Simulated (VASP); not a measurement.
Runs of VASP 6.6.1 on ZnNi. The structure is that of space group Pm-3m (No. 221), or close to it. The cells are those of the table. 

```csv
task,cell,k mesh,smearing,gap on the mesh (eV),pressure (GPa),relaxed volume (Å³/atom)
single point,"a = 2.798 Å, 2 atoms",14 × 14 × 14,fermi-dirac 0.15 eV,none,3.0,-
relaxation of cell and atoms,"relaxed to 2 GPa from a = 2.798 Å, 2 atoms",16 × 16 × 16,fermi-dirac 0.15 eV,none,2.0,-
single point,"a = 2.789 Å, 2 atoms",14 × 14 × 14,fermi-dirac 0.15 eV,none,(a),-
relaxation of cell and atoms,"relaxed to 2 GPa from a = 2.808 Å, 2 atoms",14 × 14 × 14,fermi-dirac 0.15 eV,none,2.0,-
relaxation of cell and atoms,"relaxed from a = 2.908 Å, 2 atoms",8 × 8 × 8,gaussian 0.1 eV,none,-0.2,11.12
single point,"a = 2.780 Å, 2 atoms",16 × 16 × 16,fermi-dirac 0.15 eV,none,7.0,-
relaxation of cell and atoms,"relaxed from a = 2.807 Å, 2 atoms",14 × 14 × 14,fermi-dirac 0.15 eV,none,0.0,11.12
single point,"a = 2.798 Å, 2 atoms",16 × 16 × 16,fermi-dirac 0.15 eV,none,3.0,-
```

Alike in all rows: level LDA; potentials or basis VASP PAW LDA potentials, release 64 (Zn, Ni); no spin polarisation; cutoff (eV) 600.

Problem. Estimate the missing entries.

Solution. (a) 5.0.

Caveats: the cell is relaxed towards a set pressure, so the run minimises the enthalpy, not the energy (at least some runs); the cell stands under pressure (at least some runs).

A gap of «none» marks levels without a gap at the run's occupations.

Wall times with 2 atoms in the input: LDA single point (4 runs), 20 to 52 s each; LDA cell relaxation (4 runs), 27 to 84 s each. They ran on one MPI rank of Intel Xeon (Emerald Rapids) or Intel Xeon 8481C. Launch command: `mpirun -np 1 vasp_std > vasp.out`. This isn't a like-for-like benchmark. The hosts were shared with other jobs.
